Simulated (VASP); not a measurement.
Hf3Ta2F, 6 atoms in the cell. Symmetry: R-3m, No. 166, trigonal system. Conventional cell: a = 5.374 Å, b = 5.374 Å, c = 12.333 Å, α = 90.00°, β = 90.00°, γ = 120.00°. Within 3.4 Å of Hf (site symmetry 2/m) lie 2 F at 2.58 Å and 4 Hf at 2.69 Å and 6 Ta at 2.98 to 3.11 Å. Within 3.9 Å of Ta (site symmetry 3m) lie 9 Hf at 2.98 to 3.11 Å and 4 Ta at 3.14 to 3.25 Å and 3 F at 3.14 Å. F (site symmetry -3m) has 6 Hf at 2.58 Å and 6 Ta at 3.14 Å within 3.4 Å. The cell was generated, and may not be a known phase.

* Program: VASP 6.6.1
* Task: single point
* Functional: PBE
* Potentials or basis: VASP PAW PBE potentials, release 64 (Hf_pv, Ta_pv, F)
* Cutoff: 520 eV
* k mesh: 6 × 6 × 6
* Occupations: gaussian, width 0.1 eV
* Spin: collinear spin
* Starting moments: [0.0, 0.0, 0.0, 1.0, 1.0, 0.0] μB
* Dipole correction: no
* Further INCAR settings: ALGO = Normal; EDIFF = 1e-07; NBANDS = 42

Potentials or basis: VASP PAW PBE potentials, release 64 (Hf_pv, Ta_pv, F).

Run with:

```console
$ cat potpaw_PBE.64/Hf_pv/POTCAR potpaw_PBE.64/Ta_pv/POTCAR potpaw_PBE.64/F/POTCAR > POTCAR
$ mpirun -np 1 vasp_std > vasp.out
```

Hardware: 1 thread of Intel(R) Xeon(R) Platinum 8259CL CPU @ 2.50GHz (Skylake/Cascade Lake), with other jobs on the host.

Question: Estimate the wall time of this run.

Answer: Wall time 6.1 min on 1 thread of Intel(R) Xeon(R) Platinum 8259CL CPU @ 2.50GHz (Skylake/Cascade Lake), on a shared host, peak memory 0.42 GiB. Counts: scf iterations 17, k points 32.
